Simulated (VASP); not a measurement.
# V2MoSe6 (P-31m) in VASP: single point with PBE

Aim: the single point of V2MoSe6 with PBE.

Program: VASP 6.6.1. These are calculated values, not measurements. Logs are shortened: lines on timing, memory, paths and dates and some standing lists are left out, and cuts for length are marked.

## (1) The cell of the first run

The structure is trigonal, space group P-31m (No. 162). Conventional cell: a = 5.748 Å, b = 5.748 Å, c = 7.318 Å, α = 90.00°, β = 90.00°, γ = 120.00°. Within 3.4 Å of V (site symmetry 32) lie 6 Se at 2.49 Å and 3 V at 3.32 Å and 3 Mo at 3.32 Å. Mo (site symmetry -3m) has 6 Se at 2.55 Å and 6 V at 3.32 Å within 3.4 Å. Se (site symmetry m) has 2 V at 2.49 Å and 1 Mo at 2.55 Å and 6 Se at 3.28 to 3.40 Å within 3.5 Å.

## (2) Single point, PBE

INCAR

```
  ALGO = Normal
  EDIFF = 1E-6
  ENCUT = 520
  GGA = PE
  ISIF = 2
  ISMEAR = 0
  LASPH = T
  LCHARG = F
  LREAL = F
  LWAVE = F
  NBANDS = 48
  NELM = 80
  PREC = Accurate
  SIGMA = 0.1
```

KPOINTS

```
k-points
0
Gamma
  6 6 4
```

POSCAR

```
V2MoSe6
1.0
    5.7482446000      0.0000000000      0.0000000000
   -2.8741223000      4.9781258000      0.0000000000
    0.0000000000      0.0000000000      7.3176427000
V Mo Se
2 1 6
Direct
    0.3333333000      0.6666667000      0.0000000000
    0.6666667000      0.3333333000      0.0000000000
    0.0000000000      0.0000000000      0.0000000000
    0.3415670000      0.0000000000      0.2215260000
    0.0000000000      0.3415670000      0.2215260000
    0.6584330000      0.6584330000      0.2215260000
    0.6584330000      0.0000000000      0.7784740000
    0.3415670000      0.3415670000      0.7784740000
    0.0000000000      0.6584330000      0.7784740000
```

Potentials or basis: VASP PAW PBE potentials, release 64 (V_sv, Mo_sv, Se).

Started as:

```console
$ cat potpaw_PBE.64/V_sv/POTCAR potpaw_PBE.64/Mo_sv/POTCAR potpaw_PBE.64/Se/POTCAR > POTCAR
$ mpirun -np 1 vasp_std > vasp.out
```

OUTCAR:

```text
EDIFF = 1E-6
   ENCUT = 520
   GGA = PE
   ISIF = 2
   ISMEAR = 0
   LASPH = T
   LREAL = F
   NELM = 80
   PREC = Accurate

 ion  position               nearest neighbor table
   1  0.333  0.667  0.000-   4 2.49   9 2.49   7 2.49   5 2.49   8 2.49   6 2.49
   2  0.667  0.333  0.000-   7 2.49   5 2.49   4 2.49   9 2.49   6 2.49   8 2.49
   3  0.000  0.000  0.000-   5 2.55   6 2.55   8 2.55   9 2.55   4 2.55   7 2.55
   4  0.342  0.000  0.222-   1 2.49   2 2.49   3 2.55
   5  0.000  0.342  0.222-   2 2.49   1 2.49   3 2.55
   6  0.658  0.658  0.222-   2 2.49   1 2.49   3 2.55
   7  0.658  0.000  0.778-   2 2.49   1 2.49   3 2.55
   8  0.342  0.342  0.778-   1 2.49   2 2.49   3 2.55
   9  0.000  0.658  0.778-   1 2.49   2 2.49   3 2.55

  LATTYP: Found a hexagonal cell.
 ALAT       =     5.7482446000
 C/A-ratio  =     1.2730221501

  Lattice vectors:

 A1 = (   5.7482446000,   0.0000000000,   0.0000000000)
 A2 = (  -2.8741223000,   4.9781258000,   0.0000000000)
 A3 = (   0.0000000000,   0.0000000000,   7.3176427000)

Analysis of symmetry for initial positions (statically):
=====================================================================
 Subroutine PRICEL returns:
 Original cell was already a primitive cell.

 Routine SETGRP: Setting up the symmetry group for a
 hexagonal supercell.

 Subroutine GETGRP returns: Found 12 space group operations
 (whereof 12 operations were pure point group operations)
 out of a pool of 24 trial point group operations.

The static configuration has the point symmetry D_3d.

Analysis of symmetry for dynamics (positions and initial velocities):
=====================================================================
 Subroutine PRICEL returns:
 Original cell was already a primitive cell.

 Routine SETGRP: Setting up the symmetry group for a
 hexagonal supercell.

 Subroutine GETGRP returns: Found 12 space group operations
 (whereof 12 operations were pure point group operations)
 out of a pool of 24 trial point group operations.

The dynamic configuration has the point symmetry D_3d.

 Subroutine INISYM returns: Found 12 space group operations
 (whereof 12 operations are pure point group operations),
 and found     1 'primitive' translations

----------------------------------------------------------------------------------------

                                     Primitive cell

  volume of cell :     209.3979

  direct lattice vectors                    reciprocal lattice vectors
     5.748244600  0.000000000  0.000000000     0.173966153  0.100439406  0.000000000
    -2.874122300  4.978125800  0.000000000     0.000000000  0.200878813  0.000000000
     0.000000000  0.000000000  7.317642700     0.000000000  0.000000000  0.136656030

  length of vectors
     5.748244600  5.748244556  7.317642700     0.200878811  0.200878813  0.136656030

  position of ions in fractional coordinates (direct lattice)
     0.333333300  0.666666700  0.000000000
     0.666666700  0.333333300  0.000000000
     0.000000000  0.000000000  0.000000000
     0.341567000  0.000000000  0.221526000
     0.000000000  0.341567000  0.221526000
     0.658433000  0.658433000  0.221526000
     0.658433000  0.000000000  0.778474000
     0.341567000  0.341567000  0.778474000
     0.000000000  0.658433000  0.778474000

  ion indices of the primitive-cell ions
   primitive index   ion index
                 1           1
                 2           2
                 3           3
                 4           4
                 5           5
                 6           6
                 7           7
                 8           8
                 9           9

----------------------------------------------------------------------------------------

 KPOINTS: k-points

Automatic generation of k-mesh.
 Grid dimensions read from file:
 generate k-points for:    6    6    4

 Generating k-lattice:

  Cartesian coordinates                     Fractional coordinates (reciprocal lattice)
     0.028994359  0.016739901  0.000000000     0.166666667  0.000000000  0.000000000
     0.000000000  0.033479802  0.000000000     0.000000000  0.166666667  0.000000000
     0.000000000  0.000000000  0.034164007     0.000000000  0.000000000  0.250000000

  Length of vectors
     0.033479802  0.033479802  0.034164007

  Shift w.r.t. Gamma in fractional coordinates (k-lattice)
     0.000000000  0.000000000  0.000000000

 Subroutine IBZKPT returns following result:
 ===========================================

 Found     24 irreducible k-points:

 Following reciprocal coordinates:
            Coordinates               Weight
  0.000000  0.000000  0.000000      1.000000
  0.166667 -0.000000  0.000000      6.000000
  0.333333 -0.000000  0.000000      6.000000
  0.500000 -0.000000  0.000000      3.000000
  0.166667  0.166667  0.000000      6.000000
  0.333333  0.166667  0.000000     12.000000
[... 16 lines left out ...]
  0.333333  0.166667  0.500000     12.000000
  0.333333  0.333333  0.500000      2.000000
   k-points           NKPTS =     24   k-points in BZ     NKDIM =     24   number of bands    NBANDS=     48
   number of dos      NEDOS =    301   number of ions     NIONS =      9
   total plane-waves  NPLWV = 124416
   dimension x,y,z NGX =    48 NGY =   48 NGZ =   54
   dimension x,y,z NGXF=    96 NGYF=   96 NGZF=  108
   ions per type =               2   1   6
   NGX,Y,Z   is equivalent  to a cutoff of  13.88, 13.88, 12.27 a.u.
   NGXF,Y,Z  is equivalent  to a cutoff of  27.76, 27.76, 24.54 a.u.
 SYSTEM =  unknown system
   PREC   = accura    normal or accurate (medium, high low for compatibility)
   ISTART =      0    job   : 0-new  1-cont  2-samecut
   ICHARG =      2    charge: 1-file 2-atom 10-const
   ISPIN  =      1    spin polarized calculation?
   LNONCOLLINEAR =      F non collinear calculations
   LSORBIT =      F    spin-orbit coupling
   LASPH  =      T    aspherical Exc in radial PAW
   ENCUT  =  520.0 eV  38.22 Ry    6.18 a.u.  10.69 10.69 13.61*2*pi/ulx,y,z
   NELM   =     80;   NELMIN=  2; NELMDL= -5     # of ELM steps
   EDIFF  = 0.1E-05   stopping-criterion for ELM
   LREAL  =      F    real-space projection
   EDIFFG = 0.1E-04   stopping-criterion for IOM
   NSW    =      0    number of steps for IOM
   IBRION =     -1    ionic relax: 0-MD 1-quasi-New 2-CG
   NFREE  =      0    steps in history (QN), initial steepest desc. (CG)
   ISIF   =      2    stress and relaxation
   ISYM   =      2    0-nonsym 1-usesym 2-fastsym
   POTIM  = 0.5000    time-step for ionic-motion
   TEBEG  =    0.0;   TEEND  =   0.0 temperature during run
   PSTRESS=    0.0 pullay stress
   NELECT =      76.0000    total number of electrons
   NUPDOWN=      -1.0000    fix difference up-down
   EMIN   =  10.00;   EMAX   =-10.00  energy-range for DOS
   EFERMI =   0.00;   METHOD = LEGACY
   ISMEAR =     0;   SIGMA  =   0.10  broadening in eV -4-tet -1-fermi 0-gaus
   EFERMI_NEDOS =   21; number of points for ismear=-14 and -15
   IALGO  =     38    algorithm
   IMIX   =      4    mixing-type and parameters
     AMIX     =   0.40;   BMIX     =  1.00
     AMIX_MAG =   1.60;   BMIX_MAG =  1.00
  volume/ion in A,a.u.               =      23.27       157.01
  Fermi-wavevector in a.u.,A,eV,Ry     =   1.167764  2.206755 18.553909  1.363674
  Thomas-Fermi vector in A             =   2.304260
   LORBIT       =      0    0 simple, 1 ext, 2 COOP (PROOUT), +10 PAW based schemes
   GGA     = PE    functional components
   LHFCALC =     F    Hartree Fock is set to
   AEXX    =    0.0000 exact exchange contribution
   IVDW    =     0    specifies the selected vdW correction
   LEPSILON=     F    determine dielectric tensor
   LRPA    =     F    only Hartree local field effects (RPA)
 non-spin polarized calculation
 Gauss-broadening in eV      SIGMA  =   0.10
  energy-cutoff  :      520.00
  volume of cell :      209.40
 maximum number of plane-waves:      5691
 NGX is ok and might be reduce to    48
   NGX = 21   NGY = 21   NGZ = 27

 number of electron      76.0000008 magnetization

 Free energy of the ion-electron system (eV)
  ---------------------------------------------------
  ext. energy  EPLUGINS =         0.00000000
  ---------------------------------------------------
  free energy    TOTEN  =       -55.51080457 eV

  energy without entropy =      -55.49036413  energy(sigma->0) =      -55.50058435

 E-fermi :   4.2873     XC(G=0):  -9.4799

 val. band max:        4.2403478899   @ k =   0.1667  -0.0000   0.5000
 cond. band min:       4.2934056788   @ k =   0.5000  -0.0000   0.0000
 fundamental gap:      0.0530577889
 Fermi energy:         4.2872554279

 k-point     1 :       0.0000    0.0000    0.0000
  band No.  band energies     occupation
      1     -60.3604      2.00000
      2     -60.3540      2.00000
      3     -56.9570      2.00000
      4     -34.2916      2.00000
      5     -34.2916      2.00000
      6     -34.2501      2.00000
[... 40 lines left out ...]
     47       6.6497      0.00000
     48       6.9682      0.00000

 k-point     2 :       0.1667   -0.0000    0.0000
  band No.  band energies     occupation
      1     -60.3600      2.00000
      2     -60.3544      2.00000
      3     -56.9570      2.00000
      4     -34.2927      2.00000
      5     -34.2897      2.00000
      6     -34.2519      2.00000
[... 40 lines left out ...]
     47       6.4642      0.00000
     48       7.0983      0.00000

 k-point     3 :       0.3333   -0.0000    0.0000
  band No.  band energies     occupation
      1     -60.3591      2.00000
      2     -60.3553      2.00000
      3     -56.9570      2.00000
      4     -34.2948      2.00000
      5     -34.2847      2.00000
      6     -34.2568      2.00000
[... 40 lines left out ...]
     47       6.8475      0.00000
     48       6.9799      0.00000

 k-point     4 :       0.5000   -0.0000    0.0000
  band No.  band energies     occupation
      1     -60.3583      2.00000
      2     -60.3561      2.00000
      3     -56.9570      2.00000
      4     -34.2957      2.00000
      5     -34.2810      2.00000
      6     -34.2604      2.00000
[... 958 lines left out ...]
     47       6.5443      0.00000
     48       6.5931      0.00000

 k-point    23 :       0.3333    0.1667    0.5000
  band No.  band energies     occupation
      1     -60.3583      2.00000
      2     -60.3561      2.00000
      3     -56.9570      2.00000
      4     -34.2959      2.00000
      5     -34.2796      2.00000
      6     -34.2622      2.00000
[... 40 lines left out ...]
     47       6.6254      0.00000
     48       7.0324      0.00000

 k-point    24 :       0.3333    0.3333    0.5000
  band No.  band energies     occupation
      1     -60.3572      2.00000
      2     -60.3572      2.00000
      3     -56.9570      2.00000
      4     -34.2966      2.00000
      5     -34.2711      2.00000
      6     -34.2711      2.00000
[... 40 lines left out ...]
     47       6.8351      0.00000
     48       6.8351      0.00000

------------------------ aborting loop because EDIFF is reached ----------------------------------------

  FORCE on cell =-STRESS in cart. coord.  units (eV):
  Direction    XX          YY          ZZ          XY          YZ          ZX
  --------------------------------------------------------------------------------------
  -------------------------------------------------------------------------------------
  Total        0.2186256      0.2186256      0.2224430      0.0000000      0.0000000      0.0000000
  in kB        1.6727815      1.6727815      1.7019903      0.0000000      0.0000000      0.0000000
  external PRESSURE =       1.6825177 kB  Pullay stress =       0.0000000 kB

 VOLUME and BASIS-vectors are now :
 -----------------------------------------------------------------------------
  energy-cutoff  :      520.00
  volume of cell :      209.40
      direct lattice vectors                 reciprocal lattice vectors
     5.748244600  0.000000000  0.000000000     0.173966153  0.100439406  0.000000000
    -2.874122300  4.978125800  0.000000000     0.000000000  0.200878813  0.000000000
     0.000000000  0.000000000  7.317642700     0.000000000  0.000000000  0.136656030

 POSITION                                       TOTAL-FORCE (eV/Angst)
 -----------------------------------------------------------------------------------
     -0.00000      3.31875      0.00000        -0.000000      0.000000     -0.000000
      2.87412      1.65938      0.00000        -0.000000      0.000000     -0.000000
      0.00000      0.00000      0.00000        -0.000000      0.000000     -0.000000
      1.96341      0.00000      1.62105         0.005130      0.000000      0.018064
     -0.98171      1.70036      1.62105        -0.002565      0.004443      0.018064
      1.89242      3.27776      1.62105        -0.002565     -0.004443      0.018064
      3.78483      0.00000      5.69659        -0.005130      0.000000     -0.018064
      0.98171      1.70036      5.69659         0.002565      0.004443     -0.018064
     -1.89242      3.27776      5.69659         0.002565     -0.004443     -0.018064
 -----------------------------------------------------------------------------------
    total drift:                                0.000000     -0.000000      0.000000

  FREE ENERGIE OF THE ION-ELECTRON SYSTEM (eV)
  ---------------------------------------------------
  free  energy   TOTEN  =       -55.5108045725 eV

  energy  without entropy=      -55.4903641282  energy(sigma->0) =      -55.50058435
```

Wall time 8.8 min (1 thread of AMD EPYC 7R43 (Zen 3), shared host); peak memory 0.43 GiB.

What came out:

- Free energy: -55.5108 eV
- Pressure: 0.2 GPa
- Largest force: 0.019 eV/Å
- Band gap on the k mesh: zero (bands 38 and 39 overlap by 1.68 eV)

Forces on the atoms (eV/Å):
```
V    0.000  0.000  0.000
V    0.000  0.000  0.000
Mo   0.000  0.000  0.000
Se   0.005  0.000  0.018
Se  -0.003  0.004  0.018
Se  -0.003 -0.004  0.018
Se  -0.005  0.000 -0.018
Se   0.003  0.004 -0.018
Se   0.003 -0.004 -0.018
```

Levels at points of the mesh, in eV from the Fermi level:
```
           k point  band 35  band 36  band 37  band 38  band 39  band 40  band 41  band 42
(0.00, 0.00, 0.00)    -0.37    -0.16    -0.16     0.84     0.84     0.88     0.88     0.91
(0.50, 0.00, 0.00)    -1.29    -0.96    -0.90    -0.21     0.01     0.76     0.81     0.99
(0.00, 0.00, 0.50)    -0.16    -0.16     0.05     0.72     0.72     0.84     0.84     0.86
(0.50, 0.00, 0.50)    -1.45    -1.08    -0.86    -0.05     0.13     0.57     0.63     0.97
```

Caveat: this functional lacks dispersion, which binds the layers, so the pressure and a relaxed spacing across them are unreliable; the run has no spin polarisation.
